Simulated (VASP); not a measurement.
# Mn (Fm-3m) in VASP: single point with r2SCAN

Aim: the single point of Mn with r2SCAN.

All numbers are computed with VASP 6.6.1; they aren't measurements. Logs are shortened: lines on timing, memory, paths and dates and some standing lists are left out, and cuts for length are marked.

## 1. The cell of the first run

It takes space group Fm-3m (No. 225, cubic). The conventional cell has a = 3.953 Å, b = 3.953 Å, c = 3.953 Å, α = 90.00°, β = 90.00°, γ = 90.00°. Mn (site symmetry m-3m) has 12 Mn at 2.79 Å within 3.7 Å.

This isn't the form of Mn at room conditions, which is a 58-atom cubic cell.

## 2. Single point, r2SCAN, collinear spin, ferromagnetic start

File POSCAR:

```
Mn
1.0
    0.0000000000      1.9763422163      1.9763422163
    1.9763422163      0.0000000000      1.9763422163
    1.9763422163      1.9763422163      0.0000000000
Mn
1
Direct
    0.0000000000      0.0000000000      0.0000000000
```

File INCAR.step1:

```
SYSTEM = Mn
PREC = Accurate
ENCUT = 520
ISMEAR = 0
SIGMA = 0.1
LREAL = .FALSE.
LASPH = .TRUE.
NELM = 150
ISPIN = 2
MAGMOM = 4.11
LMAXMIX = 4
NBANDS = 16
GGA = PE
ALGO = Normal
EDIFF = 1E-4
LWAVE = .TRUE.
LCHARG = .FALSE.
```

File INCAR.step2:

```
SYSTEM = Mn
PREC = Accurate
ENCUT = 520
EDIFF = 1E-7
ISMEAR = 0
SIGMA = 0.1
LREAL = .FALSE.
LASPH = .TRUE.
NELM = 150
ALGO = Normal
ISIF = 2
LWAVE = .FALSE.
LCHARG = .FALSE.
ISPIN = 2
MAGMOM = 4.11
LORBIT = 11
LMAXMIX = 4
METAGGA = R2SCAN
LMIXTAU = .TRUE.
NBANDS = 16
ISTART = 1
```

File KPOINTS:

```
regular mesh
0
G
  18 18 18
  0 0 0
```

Potentials or basis: VASP PAW PBE potentials, release 64 (Mn_pv).

Started as:

```sh
$ cat potpaw_PBE.64/Mn_pv/POTCAR > POTCAR
$ cp INCAR.step1 INCAR
$ mpirun -np 1 vasp_std > vasp.out
$ cp INCAR.step2 INCAR
$ mpirun -np 1 vasp_std > vasp.out
```

OUTCAR:

```text
SYSTEM = Mn
   PREC = Accurate
   ENCUT = 520
   EDIFF = 1E-7
   ISMEAR = 0
   LREAL = .FALSE.
   LASPH = .TRUE.
   NELM = 150
   ISIF = 2
   ISPIN = 2
   LORBIT = 11
   METAGGA = R2SCAN
   ISTART = 1

 ion  position               nearest neighbor table
   1  0.000  0.000  0.000-

  LATTYP: Found a face centered cubic cell.
 ALAT       =     3.9526844326

  Lattice vectors:

 A1 = (   0.0000000000,   1.9763422163,   1.9763422163)
 A2 = (   1.9763422163,   0.0000000000,   1.9763422163)
 A3 = (   1.9763422163,   1.9763422163,   0.0000000000)

Analysis of symmetry for initial positions (statically):
=====================================================================
 Subroutine PRICEL returns:
 Original cell was already a primitive cell.

 Routine SETGRP: Setting up the symmetry group for a
 face centered cubic supercell.

 Subroutine GETGRP returns: Found 48 space group operations
 (whereof 48 operations were pure point group operations)
 out of a pool of 48 trial point group operations.

The static configuration has the point symmetry O_h .

Analysis of symmetry for dynamics (positions and initial velocities):
=====================================================================
 Subroutine PRICEL returns:
 Original cell was already a primitive cell.

 Routine SETGRP: Setting up the symmetry group for a
 face centered cubic supercell.

 Subroutine GETGRP returns: Found 48 space group operations
 (whereof 48 operations were pure point group operations)
 out of a pool of 48 trial point group operations.

The dynamic configuration has the point symmetry O_h .

Analysis of structural, dynamic, and magnetic symmetry:
=====================================================================
 Subroutine PRICEL returns:
 Original cell was already a primitive cell.

 Routine SETGRP: Setting up the symmetry group for a
 face centered cubic supercell.

 Subroutine GETGRP returns: Found 48 space group operations
 (whereof 48 operations were pure point group operations)
 out of a pool of 48 trial point group operations.

The overall configuration has the point symmetry O_h .

 Subroutine INISYM returns: Found 48 space group operations
 (whereof 48 operations are pure point group operations),
 and found     1 'primitive' translations

----------------------------------------------------------------------------------------

                                     Primitive cell

  volume of cell :      15.4389

  direct lattice vectors                    reciprocal lattice vectors
     0.000000000  1.976342216  1.976342216    -0.252992622  0.252992622  0.252992622
     1.976342216  0.000000000  1.976342216     0.252992622 -0.252992622  0.252992622
     1.976342216  1.976342216  0.000000000     0.252992622  0.252992622 -0.252992622

  length of vectors
     2.794969966  2.794969966  2.794969966     0.438196076  0.438196076  0.438196076

  position of ions in fractional coordinates (direct lattice)
     0.000000000  0.000000000  0.000000000

  ion indices of the primitive-cell ions
   primitive index   ion index
                 1           1

----------------------------------------------------------------------------------------

 KPOINTS: regular mesh

Automatic generation of k-mesh.
 Grid dimensions read from file:
 generate k-points for:   18   18   18

 Generating k-lattice:

  Cartesian coordinates                     Fractional coordinates (reciprocal lattice)
    -0.014055146  0.014055146  0.014055146     0.055555556  0.000000000  0.000000000
     0.014055146 -0.014055146  0.014055146     0.000000000  0.055555556  0.000000000
     0.014055146  0.014055146 -0.014055146     0.000000000  0.000000000  0.055555556

  Length of vectors
     0.024344226  0.024344226  0.024344226

  Shift w.r.t. Gamma in fractional coordinates (k-lattice)
     0.000000000  0.000000000  0.000000000

 Subroutine IBZKPT returns following result:
 ===========================================

 Found    195 irreducible k-points:

 Following reciprocal coordinates:
            Coordinates               Weight
  0.000000  0.000000  0.000000      1.000000
  0.055556  0.000000  0.000000      8.000000
  0.111111  0.000000  0.000000      8.000000
  0.166667  0.000000  0.000000      8.000000
  0.222222  0.000000  0.000000      8.000000
  0.277778  0.000000  0.000000      8.000000
[... 16 lines left out ...]
 -0.277778  0.055556  0.000000     24.000000
 -0.222222  0.055556  0.000000     24.000000
 [... further k-points ...]
   k-points           NKPTS =    195   k-points in BZ     NKDIM =    195   number of bands    NBANDS=     16
   number of dos      NEDOS =    301   number of ions     NIONS =      1
   total plane-waves  NPLWV =  13824
   dimension x,y,z NGX =    24 NGY =   24 NGZ =   24
   dimension x,y,z NGXF=    48 NGYF=   48 NGZF=   48
   ions per type =               1
   NGX,Y,Z   is equivalent  to a cutoff of  14.28, 14.28, 14.28 a.u.
   NGXF,Y,Z  is equivalent  to a cutoff of  28.55, 28.55, 28.55 a.u.
 SYSTEM =  Mn
   PREC   = accura    normal or accurate (medium, high low for compatibility)
   ISTART =      1    job   : 0-new  1-cont  2-samecut
   ICHARG =      0    charge: 1-file 2-atom 10-const
   ISPIN  =      2    spin polarized calculation?
   LNONCOLLINEAR =      F non collinear calculations
   LSORBIT =      F    spin-orbit coupling
   LASPH  =      T    aspherical Exc in radial PAW
   ENCUT  =  520.0 eV  38.22 Ry    6.18 a.u.   5.20  5.20  5.20*2*pi/ulx,y,z
   NELM   =    150;   NELMIN=  2; NELMDL=  0     # of ELM steps
   EDIFF  = 0.1E-06   stopping-criterion for ELM
   LREAL  =      F    real-space projection
   EDIFFG = 0.1E-05   stopping-criterion for IOM
   NSW    =      0    number of steps for IOM
   IBRION =     -1    ionic relax: 0-MD 1-quasi-New 2-CG
   NFREE  =      0    steps in history (QN), initial steepest desc. (CG)
   ISIF   =      2    stress and relaxation
   ISYM   =      2    0-nonsym 1-usesym 2-fastsym
   POTIM  = 0.5000    time-step for ionic-motion
   TEBEG  =    0.0;   TEEND  =   0.0 temperature during run
   PSTRESS=    0.0 pullay stress
   NELECT =      13.0000    total number of electrons
   NUPDOWN=      -1.0000    fix difference up-down
   EMIN   =  10.00;   EMAX   =-10.00  energy-range for DOS
   EFERMI =   0.00;   METHOD = LEGACY
   ISMEAR =     0;   SIGMA  =   0.10  broadening in eV -4-tet -1-fermi 0-gaus
   EFERMI_NEDOS =   21; number of points for ismear=-14 and -15
   IALGO  =     38    algorithm
   IMIX   =      4    mixing-type and parameters
     AMIX     =   0.40;   BMIX     =  1.00
     AMIX_MAG =   1.60;   BMIX_MAG =  1.00
  volume/ion in A,a.u.               =      15.44       104.19
  Fermi-wavevector in a.u.,A,eV,Ry     =   1.545909  2.921344 32.515656  2.389833
  Thomas-Fermi vector in A             =   2.651220
   LORBIT       =     11    0 simple, 1 ext, 2 COOP (PROOUT), +10 PAW based schemes
   METAGGA = R2SCAN    functional components
   LHFCALC =     F    Hartree Fock is set to
   AEXX    =    0.0000 exact exchange contribution
   IVDW    =     0    specifies the selected vdW correction
   LEPSILON=     F    determine dielectric tensor
   LRPA    =     F    only Hartree local field effects (RPA)
 spin polarized calculation
 Gauss-broadening in eV      SIGMA  =   0.10
  energy-cutoff  :      520.00
  volume of cell :       15.44
 maximum number of plane-waves:       444
 NGX is ok and might be reduce to    24
   NGX = 11   NGY = 11   NGZ = 11

 number of electron      13.0000008 magnetization       3.8261947

 Free energy of the ion-electron system (eV)
  ---------------------------------------------------
  ext. energy  EPLUGINS =         0.00000000
  ---------------------------------------------------
  free energy    TOTEN  =       -14.57994074 eV

  energy without entropy =      -14.57593644  energy(sigma->0) =      -14.57793859

 E-fermi :   6.9040     XC(G=0): -12.8957

 val. band max:        6.9026951438   @ k =   0.4444   0.3889   0.0556
 cond. band min:       6.9116235260   @ k =   0.3889   0.0000   0.0000
 fundamental gap:      0.0089283822
 Fermi energy:         6.9040454775

 spin component 1

 k-point     1 :       0.0000    0.0000    0.0000
  band No.  band energies     occupation
      1     -44.7724      1.00000
      2     -44.7724      1.00000
      3     -44.7723      1.00000
      4      -1.1301      1.00000
      5       4.1452      1.00000
      6       4.1453      1.00000
[... 8 lines left out ...]
     15      31.6923      0.00000
     16      31.6923      0.00000

 k-point     2 :       0.0556    0.0000    0.0000
  band No.  band energies     occupation
      1     -44.7791      1.00000
      2     -44.7734      1.00000
      3     -44.7733      1.00000
      4      -1.0288      1.00000
      5       4.1172      1.00000
      6       4.1700      1.00000
[... 8 lines left out ...]
     15      31.9460      0.00000
     16      32.0748      0.00000
[... 387 lines left out ...]
      5       3.9484      1.00000
      6       4.2347      1.00000
[... 8 lines left out ...]
     15      31.0048      0.00000
     16      32.1878      0.00000

 k-point    24 :      -0.2222    0.0556    0.0000
  band No.  band energies     occupation
      1     -44.8763      1.00000
      2     -44.7943      1.00000
      3     -44.7849      1.00000
      4       0.6675      1.00000
      5       3.8365      1.00000
      6       4.3029      1.00000
[... 8 lines left out ...]
     15      30.9778      0.00000
     16      32.1716      0.00000

 [... further k-points ...]

 spin component 2

 k-point     1 :       0.0000    0.0000    0.0000
  band No.  band energies     occupation
      1     -39.4587      1.00000
      2     -39.4587      1.00000
      3     -39.4584      1.00000
      4      -0.9217      1.00000
      5       8.7911      0.00000
      6       8.7912      0.00000
[... 8 lines left out ...]
     15      33.9423      0.00000
     16      33.9423      0.00000

 k-point     2 :       0.0556    0.0000    0.0000
  band No.  band energies     occupation
      1     -39.4672      1.00000
      2     -39.4598      1.00000
      3     -39.4596      1.00000
      4      -0.8160      1.00000
      5       8.7293      0.00000
      6       8.8215      0.00000
[... 8 lines left out ...]
     15      34.0967      0.00000
     16      34.0984      0.00000
[... 387 lines left out ...]
      5       7.4995      0.00000
      6       8.9157      0.00000
[... 8 lines left out ...]
     15      32.7059      0.00000
     16      36.2228      0.00000

 k-point    24 :      -0.2222    0.0556    0.0000
  band No.  band energies     occupation
      1     -39.5917      1.00000
      2     -39.4849      1.00000
      3     -39.4730      1.00000
      4       1.0465      1.00000
      5       7.8366      0.00000
      6       8.9907      0.00000
[... 8 lines left out ...]
     15      32.9509      0.00000
     16      36.3454      0.00000

 [... further k-points ...]
[... 5 lines left out ...]
  --------------------------------------------------------------------------------------
  -------------------------------------------------------------------------------------
  Total        0.0198351      0.0198351      0.0198351     -0.0000000     -0.0000000      0.0000000
  in kB        2.0583921      2.0583921      2.0583921     -0.0000000     -0.0000000      0.0000000
  external PRESSURE =       2.0583921 kB  Pullay stress =       0.0000000 kB

 VOLUME and BASIS-vectors are now :
 -----------------------------------------------------------------------------
  energy-cutoff  :      520.00
  volume of cell :       15.44
      direct lattice vectors                 reciprocal lattice vectors
     0.000000000  1.976342216  1.976342216    -0.252992622  0.252992622  0.252992622
     1.976342216  0.000000000  1.976342216     0.252992622 -0.252992622  0.252992622
     1.976342216  1.976342216  0.000000000     0.252992622  0.252992622 -0.252992622

 POSITION                                       TOTAL-FORCE (eV/Angst)
 -----------------------------------------------------------------------------------
      0.00000      0.00000      0.00000         0.000000     -0.000000      0.000000
 -----------------------------------------------------------------------------------
    total drift:                               -0.000000     -0.000000     -0.000000

  FREE ENERGIE OF THE ION-ELECTRON SYSTEM (eV)
  ---------------------------------------------------
  free  energy   TOTEN  =       -14.5799407405 eV

  energy  without entropy=      -14.5759364437  energy(sigma->0) =      -14.57793859

 total charge

# of ion       s       p       d       tot
------------------------------------------
    1        0.355   6.230   4.945  11.529

 magnetization (x)

# of ion       s       p       d       tot
------------------------------------------
    1       -0.013  -0.007   3.775   3.755
```

Wall time 2.1 min (1 thread of Intel Xeon 6975P-C (Granite Rapids), shared host); peak memory 0.2 GiB.

What came out:

| Item | Value |
| --- | --- |
| Free energy | -14.5799 eV |
| Pressure | 0.2 GPa |
| Net moment | 3.83 μB per cell |
| Site moments | Mn +3.75 μB |
| Valence electrons inside the program's atomic spheres | Mn 11.53 |

Caveat: the PAW data sets were made with another functional, which shifts forces and pressure a little.
